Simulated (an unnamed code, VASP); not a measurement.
# One calculation of Se, two programs

```
Se
1.0
     6.28728    0.00000    0.00000
    -3.14364    5.44494    0.00000
     0.00000    0.00000    5.12969
Se
3
Direct
  0.15967 0.00000 0.33333
  0.00000 0.15967 0.66667
  0.84033 0.84033 0.00000
```

Alike in both runs: task single point; functional RPBE; k mesh 6 × 6 × 6; occupations fermi-dirac, width 0.05 eV; no spin polarisation.

|  | VASP | unnamed code |
| --- | --- | --- |
| version | VASP 6.6.1 | unnamed code |
| potentials or method | VASP PAW PBE potentials, release 64 (Se) | plane waves (420 eV) with PAW, scalar-relativistic |
| plane-wave cutoff (eV) | 520 | 420 |
| valence electrons in the cell | 18 | 48 |

```csv
,VASP,unnamed code,unnamed code less VASP
pressure (GPa),-1.5,-1.5,-0.02
"traceless stress, the component that is largest in VASP (GPa)",-0.74,-0.74,-0.004
```

VASP's potentials were made for PBE, not for RPBE. With one functional, cell and mesh, what is left measures potentials, basis and numerics. VASP's potentials hold 18 valence electrons a cell and the unnamed code's 48, so a difference there can come from the potentials and not from the codes.
